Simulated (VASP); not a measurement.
## Yb: single point with PBEsol

Crystal: Yb.

```
Yb
1.0
     5.79816    0.00000    0.00000
    -2.89908    5.02136    0.00000
     0.00000    0.00000    3.44208
Yb
3
Direct
  0.00000 0.00000 0.00000
  0.33333 0.66667 0.50000
  0.66667 0.33333 0.50000
```

This isn't the form of Yb at room conditions, which is fcc.

```yaml
Program: VASP 6.6.1
Task: single point
Functional: PBEsol
Potentials_or_basis: VASP PAW PBE potentials, release 64 (Yb)
Cutoff: 690 eV
k_mesh: 7 × 7 × 11
Occupations: fermi-dirac, width 0.1 eV
Spin: no spin polarisation
Dipole_correction: no
Second_try: not_converged
Further_INCAR_settings: ALGO = All; EDIFF = 1e-06; NBANDS = 43
```

| Property | Result |
| --- | --- |
| Pressure | -1.0 GPa |
| Band gap on the k mesh | zero (bands 36 and 37 overlap by 0.52 eV) |

Levels at points of the mesh, in eV from the Fermi level:
```
           k point  band 34  band 35  band 36  band 37  band 38  band 39
(0.00, 0.00, 0.00)    -0.43    -0.42     0.26     0.26     0.32     0.32
```

Wall time 8.5 min on 4 MPI ranks on Intel(R) Xeon(R) Platinum 8259CL CPU @ 2.50GHz (Skylake/Cascade Lake) (shared host), peak memory 0.69 GiB a rank.

Caveat: the PAW data sets were made with another functional, which shifts forces and pressure a little; spin-orbit coupling is left out, which moves the levels of the heavy elements. Spin polarisation is off, so any magnetic state and its effect on volume and gap are missing.
